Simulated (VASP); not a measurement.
# Cr (P6_3/mmc) in VASP: a series of runs

The runs below take Cr through relaxation of shape and atoms at fixed volume, single point, with PBE.

All numbers are computed with VASP 6.6.1; they aren't measurements. Logs are shortened: lines on timing, memory, paths and dates and some standing lists are left out, and cuts for length are marked.

### 1 The cell of the first run

The structure is hexagonal, space group P6_3/mmc (No. 194). Conventional cell: a = 2.189 Å, b = 2.189 Å, c = 3.908 Å, α = 90.00°, β = 90.00°, γ = 120.00°. Cr (site symmetry -6m2) has 12 Cr at 2.19 to 2.33 Å within 2.9 Å.

### 2 Relaxation of shape and atoms at fixed volume, PBE

Contents of INCAR:

```
ALGO = Normal
EDIFF = 1E-6
EDIFFG = -0.005
ENCUT = 600
GGA = PE
IBRION = 2
ISIF = 4
ISMEAR = -1
LASPH = True
LCHARG = False
LREAL = False
LWAVE = False
NELM = 60
NSW = 50
PREC = Accurate
SIGMA = 0.1
```

Contents of KPOINTS:

```
k-points
0
Gamma
  17 17 9
```

Contents of POSCAR:

```
Cr
1.0
    2.1892112854      0.0000000000      0.0000000000
   -1.0946056427      1.8959125874      0.0000000000
    0.0000000000      0.0000000000      3.9083579239
Cr
2
Direct
    0.3333333333      0.6666666667      0.2500000000
    0.6666666667      0.3333333333      0.7500000000
```

Potentials or basis: VASP PAW PBE potentials, release 64 (Cr_pv).

The run is started by

```
> cat potpaw_PBE.64/Cr_pv/POTCAR > POTCAR
> mpirun -np 1 vasp_std > vasp.out
```

OUTCAR:

```text
EDIFF = 1E-6
   EDIFFG = -0.005
   ENCUT = 600
   GGA = PE
   IBRION = 2
   ISIF = 4
   ISMEAR = -1
   LASPH = True
   LREAL = False
   NELM = 60
   NSW = 50
   PREC = Accurate

 ion  position               nearest neighbor table
   1  0.333  0.667  0.250-   2 2.33   2 2.33   2 2.33   2 2.33   2 2.33   2 2.33
   2  0.667  0.333  0.750-   1 2.33   1 2.33   1 2.33   1 2.33   1 2.33   1 2.33

  LATTYP: Found a hexagonal cell.
 ALAT       =     2.1892112854
 C/A-ratio  =     1.7852812791

  Lattice vectors:

 A1 = (   2.1892112854,   0.0000000000,   0.0000000000)
 A2 = (  -1.0946056427,   1.8959125874,   0.0000000000)
 A3 = (   0.0000000000,   0.0000000000,   3.9083579239)

Analysis of symmetry for initial positions (statically):
=====================================================================
 Subroutine PRICEL returns:
 Original cell was already a primitive cell.

 Routine SETGRP: Setting up the symmetry group for a
 hexagonal supercell.

 Subroutine GETGRP returns: Found 24 space group operations
 (whereof 12 operations were pure point group operations)
 out of a pool of 24 trial point group operations.

The static configuration has the point symmetry D_3d.
 The point group associated with its full space group is D_6h.

Analysis of symmetry for dynamics (positions and initial velocities):
=====================================================================
 Subroutine PRICEL returns:
 Original cell was already a primitive cell.

 Routine SETGRP: Setting up the symmetry group for a
 hexagonal supercell.

 Subroutine GETGRP returns: Found 24 space group operations
 (whereof 12 operations were pure point group operations)
 out of a pool of 24 trial point group operations.

The dynamic configuration has the point symmetry D_3d.
 The point group associated with its full space group is D_6h.

 Subroutine INISYM returns: Found 24 space group operations
 (whereof 12 operations are pure point group operations),
 and found     1 'primitive' translations

----------------------------------------------------------------------------------------

                                     Primitive cell

  volume of cell :      16.2218

  direct lattice vectors                    reciprocal lattice vectors
     2.189211285  0.000000000  0.000000000     0.456785513  0.263725239  0.000000000
    -1.094605643  1.895912587  0.000000000     0.000000000  0.527450478  0.000000000
     0.000000000  0.000000000  3.908357924     0.000000000  0.000000000  0.255861930

  length of vectors
     2.189211285  2.189211285  3.908357924     0.527450478  0.527450478  0.255861930

  position of ions in fractional coordinates (direct lattice)
     0.333333333  0.666666667  0.250000000
     0.666666667  0.333333333  0.750000000

  ion indices of the primitive-cell ions
   primitive index   ion index
                 1           1
                 2           2

----------------------------------------------------------------------------------------

 KPOINTS: k-points

Automatic generation of k-mesh.
 Grid dimensions read from file:
 generate k-points for:   17   17    9

 Generating k-lattice:

  Cartesian coordinates                     Fractional coordinates (reciprocal lattice)
     0.026869736  0.015513249  0.000000000     0.058823529  0.000000000  0.000000000
     0.000000000  0.031026499  0.000000000     0.000000000  0.058823529  0.000000000
     0.000000000  0.000000000  0.028429103     0.000000000  0.000000000  0.111111111

  Length of vectors
     0.031026499  0.031026499  0.028429103

  Shift w.r.t. Gamma in fractional coordinates (k-lattice)
     0.000000000  0.000000000  0.000000000

 Subroutine IBZKPT returns following result:
 ===========================================

 Found    165 irreducible k-points:

 Following reciprocal coordinates:
            Coordinates               Weight
  0.000000  0.000000  0.000000      1.000000
  0.058824  0.000000  0.000000      6.000000
  0.117647  0.000000  0.000000      6.000000
  0.176471  0.000000  0.000000      6.000000
  0.235294  0.000000  0.000000      6.000000
  0.294118 -0.000000  0.000000      6.000000
[... 16 lines left out ...]
  0.411765  0.117647  0.000000     12.000000
  0.176471  0.176471  0.000000      6.000000
 [... further k-points ...]
   k-points           NKPTS =    165   k-points in BZ     NKDIM =    165   number of bands    NBANDS=     16
   number of dos      NEDOS =    301   number of ions     NIONS =      2
   total plane-waves  NPLWV =  10368
   dimension x,y,z NGX =    18 NGY =   18 NGZ =   32
   dimension x,y,z NGXF=    36 NGYF=   36 NGZF=   64
   ions per type =               2
   NGX,Y,Z   is equivalent  to a cutoff of  13.67, 13.67, 13.61 a.u.
   NGXF,Y,Z  is equivalent  to a cutoff of  27.34, 27.34, 27.22 a.u.
 SYSTEM =  unknown system
   PREC   = accura    normal or accurate (medium, high low for compatibility)
   ISTART =      0    job   : 0-new  1-cont  2-samecut
   ICHARG =      2    charge: 1-file 2-atom 10-const
   ISPIN  =      1    spin polarized calculation?
   LNONCOLLINEAR =      F non collinear calculations
   LSORBIT =      F    spin-orbit coupling
   LASPH  =      T    aspherical Exc in radial PAW
   ENCUT  =  600.0 eV  44.10 Ry    6.64 a.u.   4.37  4.37  7.81*2*pi/ulx,y,z
   NELM   =     60;   NELMIN=  2; NELMDL= -5     # of ELM steps
   EDIFF  = 0.1E-05   stopping-criterion for ELM
   LREAL  =      F    real-space projection
   EDIFFG = -.5E-02   stopping-criterion for IOM
   NSW    =     50    number of steps for IOM
   IBRION =      2    ionic relax: 0-MD 1-quasi-New 2-CG
   NFREE  =      1    steps in history (QN), initial steepest desc. (CG)
   ISIF   =      4    stress and relaxation
   ISYM   =      2    0-nonsym 1-usesym 2-fastsym
   POTIM  = 0.5000    time-step for ionic-motion
   TEBEG  =    0.0;   TEEND  =   0.0 temperature during run
   PSTRESS=    0.0 pullay stress
   NELECT =      24.0000    total number of electrons
   NUPDOWN=      -1.0000    fix difference up-down
   EMIN   =  10.00;   EMAX   =-10.00  energy-range for DOS
   EFERMI =   0.00;   METHOD = LEGACY
   ISMEAR =    -1;   SIGMA  =   0.10  broadening in eV -4-tet -1-fermi 0-gaus
   EFERMI_NEDOS =   21; number of points for ismear=-14 and -15
   IALGO  =     38    algorithm
   IMIX   =      4    mixing-type and parameters
     AMIX     =   0.40;   BMIX     =  1.00
     AMIX_MAG =   1.60;   BMIX_MAG =  1.00
  volume/ion in A,a.u.               =       8.11        54.74
  Fermi-wavevector in a.u.,A,eV,Ry     =   1.865428  3.525148 47.345843  3.479821
  Thomas-Fermi vector in A             =   2.912347
   LORBIT       =      0    0 simple, 1 ext, 2 COOP (PROOUT), +10 PAW based schemes
   GGA     = PE    functional components
   LHFCALC =     F    Hartree Fock is set to
   AEXX    =    0.0000 exact exchange contribution
   IVDW    =     0    specifies the selected vdW correction
   LEPSILON=     F    determine dielectric tensor
   LRPA    =     F    only Hartree local field effects (RPA)
 conjugate gradient relaxation of ions
 non-spin polarized calculation
  energy-cutoff  :      600.00
  volume of cell :       16.22
 maximum number of plane-waves:       568
 NGX is ok and might be reduce to    18
   NGX =  9   NGY =  9   NGZ = 15

--------------------------------------- Ionic step        1  -------------------------------------------

 number of electron      24.0000011 magnetization

 Free energy of the ion-electron system (eV)
  ---------------------------------------------------
  ext. energy  EPLUGINS =         0.00000000
  ---------------------------------------------------
  free energy    TOTEN  =       -14.87611453 eV

  energy without entropy =      -14.80396775  energy(sigma->0) =      -14.84004114

------------------------ aborting loop because EDIFF is reached ----------------------------------------

  FORCE on cell =-STRESS in cart. coord.  units (eV):
  Direction    XX          YY          ZZ          XY          YZ          ZX
  --------------------------------------------------------------------------------------
  -------------------------------------------------------------------------------------
  Total       20.6988109     20.6988109     18.5867393     -0.0000000      0.0000000      0.0000000
  in kB     2044.3519392   2044.3519392   1835.7497270     -0.0000000      0.0000000      0.0000000
  external PRESSURE =    1974.8178685 kB  Pullay stress =       0.0000000 kB
[... 93 lines left out ...]
  energy  without entropy=      -14.8180371909  energy(sigma->0) =      -14.85787140

--------------------------------------- Ionic step        4  -------------------------------------------

 number of electron      23.9999985 magnetization

 Free energy of the ion-electron system (eV)
  ---------------------------------------------------
  ext. energy  EPLUGINS =         0.00000000
  ---------------------------------------------------
  free energy    TOTEN  =       -14.89770649 eV

  energy without entropy =      -14.81823816  energy(sigma->0) =      -14.85797233

 E-fermi :  16.6503     XC(G=0): -15.8268

 val. band max:       16.6383901371   @ k =   0.2353   0.2353   0.3333
 cond. band min:      16.6617300046   @ k =   0.1765   0.0000   0.3333
 fundamental gap:      0.0233398674
 Fermi energy:        16.6503330090

 k-point     1 :       0.0000    0.0000    0.0000
  band No.  band energies     occupation
      1     -27.5478      2.00000
      2     -25.1244      2.00000
      3     -25.0949      2.00000
      4     -25.0949      2.00000
      5     -24.8588      2.00000
      6     -24.8588      2.00000
[... 8 lines left out ...]
     15      18.0009      0.00000
     16      18.0513      0.00000
[... 420 lines left out ...]
  band No.  band energies     occupation
      1     -26.8350      2.00000
      2     -26.5135      2.00000
      3     -26.4831      2.00000
      4     -25.5961      2.00000
      5     -25.3355      2.00000
      6     -25.3117      2.00000
[... 8 lines left out ...]
     15      19.3880      0.00000
     16      20.2361      0.00000

 [... further k-points ...]

------------------------ aborting loop because EDIFF is reached ----------------------------------------

  FORCE on cell =-STRESS in cart. coord.  units (eV):
  Direction    XX          YY          ZZ          XY          YZ          ZX
  --------------------------------------------------------------------------------------
  -------------------------------------------------------------------------------------
  Total       19.8551780     19.8551780     19.8420165      0.0000000     -0.0000000      0.0000000
  in kB     1961.0291502   1961.0291502   1959.7292351      0.0000000     -0.0000000      0.0000000
  external PRESSURE =    1960.5958452 kB  Pullay stress =       0.0000000 kB
[... 17 lines left out ...]
  FREE ENERGIE OF THE ION-ELECTRON SYSTEM (eV)
  ---------------------------------------------------
  free  energy   TOTEN  =       -14.8977064885 eV

  energy  without entropy=      -14.8182381646  energy(sigma->0) =      -14.85797233

 reached required accuracy - stopping structural energy minimisation
```

It took 63 s on 1 thread of Intel Xeon Platinum 8559C (Emerald Rapids), shared host; peak memory 0.16 GiB.

What came out:

```
Free energy               : -14.8977 eV
Energy gained by relaxing : 10.8 meV/atom
Ionic steps               : 4
Pressure after relaxing   : 196.1 GPa
Band gap on the k mesh    : zero (band 12 reaches 18.31 eV, above the bottom of band 13 at 15.85 eV)
```

The path:
| step | energy change (eV) | largest force (eV/Å) | pressure (GPa) | volume (Å³) |
| --- | --- | --- | --- | --- |
| 1 | 0.0000 | 0.0000 | 197.48 | 16.22 |
| 2 | -0.0170 | 0.0000 | 195.26 | 16.22 |
| 3 | -0.0216 | 0.0000 | 196.06 | 16.22 |
| 4 | -0.0216 | 0.0000 | 196.06 | 16.22 |

Final structure:
```
CELL_PARAMETERS angstrom
2.21319 0.00000 0.00000
-1.10659 1.91668 0.00000
0.00000 0.00000 3.82414
ATOMIC_POSITIONS crystal
Cr 0.33333 0.66667 0.25000
Cr 0.66667 0.33333 0.75000
```

Caveat: the run has no spin polarisation. Spin polarisation is off, so any magnetic state and its effect on volume and gap are missing.

### 3 Single point, PBE (volume scaled by 0.52)

Contents of INCAR:

```
PREC = Accurate
ENCUT = 600
EDIFF = 1E-6
ISMEAR = -1
SIGMA = 0.1
LREAL = False
LASPH = True
NELM = 120
ALGO = Normal
ISIF = 2
LWAVE = False
LCHARG = False
GGA = PE
NBANDS = 21
GGA_COMPAT = False
```

Contents of KPOINTS:

```
Automatic mesh
0
Gamma
  17 17 9
```

Contents of POSCAR:

```
Cr
1.0
    2.0763341892      0.0000000000      0.0000000000
   -1.0381670946      1.7981581546      0.0000000000
    0.0000000000      0.0000000000      3.3225353193
Cr
2
Direct
    0.3333333333      0.6666666667      0.2500000000
    0.6666666667      0.3333333333      0.7500000000
```

Potentials or basis: VASP PAW PBE potentials, release 64 (Cr_sv).

The run is started by

```
> cat potpaw_PBE.64/Cr_sv/POTCAR > POTCAR
> mpirun -np 1 vasp_std > vasp.out
```

It took 41 s on 1 thread of Intel Xeon Platinum 8375C at 2.90GHz (Ice Lake), shared host; peak memory 0.16 GiB.

Results (log left out):

| Quantity | Value |
| --- | --- |
| Free energy | -7.1541 eV |
| Pressure | 523.1 GPa |
| Band gap on the k mesh | zero (band 14 reaches 29.43 eV, above the bottom of band 15 at 26.11 eV) |

Stress tensor (GPa, compression positive):
```
523.00   0.00   0.00
  0.00 523.00   0.00
  0.00   0.00 523.29
```

Levels at points of the mesh, in eV from the Fermi level:
| k point | band 10 | band 11 | band 12 | band 13 | band 14 | band 15 | band 16 | band 17 | band 18 | band 19 |
| --- | --- | --- | --- | --- | --- | --- | --- | --- | --- | --- |
| (0.00, 0.00, 0.00) | -7.68 | -1.82 | -1.82 | -1.55 | -0.47 | -0.47 | 0.66 | 0.66 | 4.67 | 4.67 |

Caveat: the cell differs from its parent crystal (volume scaled by 0.52); the run has no spin polarisation. Spin polarisation is off, so any magnetic state and its effect on volume and gap are missing.

### 4 Single point, PBE

This run uses another cell than the first one, of 5.37 Å³/atom, 0.662 times its volume.

Contents of INCAR:

```
SYSTEM = Cr
  ALGO = Normal
  EDIFF = 1E-6
  ENCUT = 600
  GGA = PE
  GGA_COMPAT = .False.
  ISIF = 2
  ISMEAR = -1
  LASPH = .True.
  LCHARG = .False.
  LREAL = .False.
  LWAVE = .False.
  NBANDS = 21
  NELM = 120
  PREC = Accurate
  SIGMA = 0.1
```

Contents of KPOINTS:

```
k-points
0
Gamma
  17 17 9
  0 0 0
```

Contents of POSCAR:

```
Cr
1.0
    1.9810878758      0.0000000000      0.0000000000
   -0.9905439379      1.7156724276      0.0000000000
    0.0000000000      0.0000000000      3.1583903681
Cr
2
Direct
    0.3333333333      0.6666666667      0.2500000000
    0.6666666667      0.3333333333      0.7500000000
```

The run is started by

```
> cat potpaw_PBE.64/Cr_sv/POTCAR > POTCAR
> mpirun -np 1 vasp_std > vasp.out
```

Run time: 20 s. Hardware: 1 thread of Intel Xeon 6975P-C (Granite Rapids), shared host; peak memory 0.14 GiB.

The run converged, but its numbers aren't listed here, since they failed a check.

Caveat: the run has no spin polarisation.
